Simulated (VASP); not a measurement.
Write the native input for VASP 6.6.1 that does the following.

```yaml
Task: single point
Functional: PBE
Dispersion: D4
Potentials_or_basis: VASP PAW PBE potentials, release 64 (Al, As)
Cutoff: 500 eV
k_mesh: 12 × 12 × 16
Occupations: gaussian, width 0.1 eV
Spin: no spin polarisation
Dipole_correction: no
Further_INCAR_settings: ALGO = Normal; EDIFF = 1e-06; NBANDS = 14
```

The structure of AlAs2 lies in POSCAR:

```
AlAs2
1.0
    4.7691852435      0.0000000000      0.0000000000
   -2.3845926218      4.1302355762      0.0000000000
    0.0000000000      0.0000000000      2.7785370605
Al As
1 2
Direct
    0.0000000000      0.0000000000      0.0000000000
    0.3333333333      0.6666666667      0.5000000000
    0.6666666667      0.3333333333      0.5000000000
```

The input as run:

INCAR

```
PREC     = Accurate       # precision mode
ENCUT    = 500            # plane-wave cutoff, eV
EDIFF    = 1E-6           # SCF threshold, eV
ISMEAR   = 0              # smearing method
SIGMA    = 0.1            # smearing width, eV
LREAL    = False          # projectors in reciprocal space
LASPH    = True           # aspherical terms in the spheres
NELM     = 120            # most SCF steps
ALGO     = Normal         # electronic algorithm
ISIF     = 2              # what is computed and relaxed
LWAVE    = False          # write WAVECAR
LCHARG   = True           # write CHGCAR
GGA      = PE             # functional
IVDW     = 13             # dispersion correction
LELF     = True           # ELF
LVHAR    = True         
NBANDS   = 14             # bands
GGA_COMPAT= False
```

KPOINTS

```
Automatic mesh
0
Gamma
  12 12 16
```

Potentials or basis: VASP PAW PBE potentials, release 64 (Al, As).

Launch:

```bash
$ cat potpaw_PBE.64/Al/POTCAR potpaw_PBE.64/As/POTCAR > POTCAR
$ mpirun -np 1 vasp_std > vasp.out
```

It gave:

```json
{
  "Pressure": "0.1 GPa",
  "Band gap on the k mesh": "zero (an odd number of electrons rules out a gap without spin polarisation)",
  "Dispersion energy per atom": "-0.444 eV"
}
```

Caveat: an odd number of electrons without spin polarisation forces a metal; a magnetic or distorted state may lie lower.

Wall time 32 s on 1 thread of Intel Xeon 8481C (shared host), peak memory 0.25 GiB.
